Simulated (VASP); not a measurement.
Write the native input for VASP 6.6.1 that does the following.

* Task: relaxation of cell and atoms
* Functional: LDA
* Potentials or basis: VASP PAW LDA potentials, release 64 (Ta_pv)
* Cutoff: 500 eV
* k mesh: 19 × 19 × 19
* Occupations: fermi-dirac, width 0.08 eV
* Spin: no spin polarisation
* Target pressure: 290 GPa
* Dipole correction: no
* Further INCAR settings: ALGO = Normal; EDIFF = 1e-07; IBRION = 2; EDIFFG = -0.005; NSW = 60; ISIF = 3

The structure of Ta lies in POSCAR:

```
Ta
1.0
    0.0000000000      1.7328648700      1.7328648700
    1.7328648700      0.0000000000      1.7328648700
    1.7328648700      1.7328648700      0.0000000000
Ta
1
Direct
    0.0000000000      0.0000000000      0.0000000000
```

This isn't the form of Ta at room conditions, which is bcc.

These files were run (other wordings do the same):

INCAR

```
ALGO     = Normal         # electronic algorithm
EDIFF    = 1E-7           # SCF threshold, eV
EDIFFG   = -0.005         # ionic threshold
ENCUT    = 500            # plane-wave cutoff, eV
GGA      = CA             # functional
GGA_COMPAT= False        
IBRION   = 2              # ionic algorithm
ISIF     = 3              # what is computed and relaxed
ISMEAR   = -1             # smearing method
LASPH    = True           # aspherical terms in the spheres
LCHARG   = False          # write CHGCAR
LREAL    = False          # projectors in reciprocal space
LWAVE    = False          # write WAVECAR
NELM     = 120            # most SCF steps
NELMIN   = 4            
NSW      = 60             # ionic steps
PREC     = Accurate       # precision mode
PSTRESS  = 2900.0       
SIGMA    = 0.08           # smearing width, eV
```

KPOINTS

```
k-points
0
Gamma
  19 19 19
```

Potentials or basis: VASP PAW LDA potentials, release 64 (Ta_pv).

Launch:

```console
$ cat potpaw_LDA.64/Ta_pv/POTCAR > POTCAR
$ mpirun -np 1 vasp_std > vasp.out
```

Results of the run:

The relaxed volume is 10.52 Å³/atom, the relaxed cell is a = 2.460 Å, b = 2.460 Å, c = 2.460 Å, α = 60.00°, β = 60.00°, γ = 60.00° and the space group after relaxing (to 0.1 Å) is Fm-3m (No. 225). The energy change on relaxing (the run minimises the enthalpy) is -216.9 meV/atom. The ionic steps are 4 and the pressure after relaxing is 290.0 GPa. The band gap on the k mesh is zero (an odd number of electrons rules out a gap without spin polarisation).

Caveat: the cell is relaxed towards a set pressure, so the run minimises the enthalpy, not the energy; spin-orbit coupling is left out, which moves the levels of the heavy elements.

Wall time 26 s on 1 thread of Intel Xeon 8481C, on a shared host, peak memory 0.14 GiB.
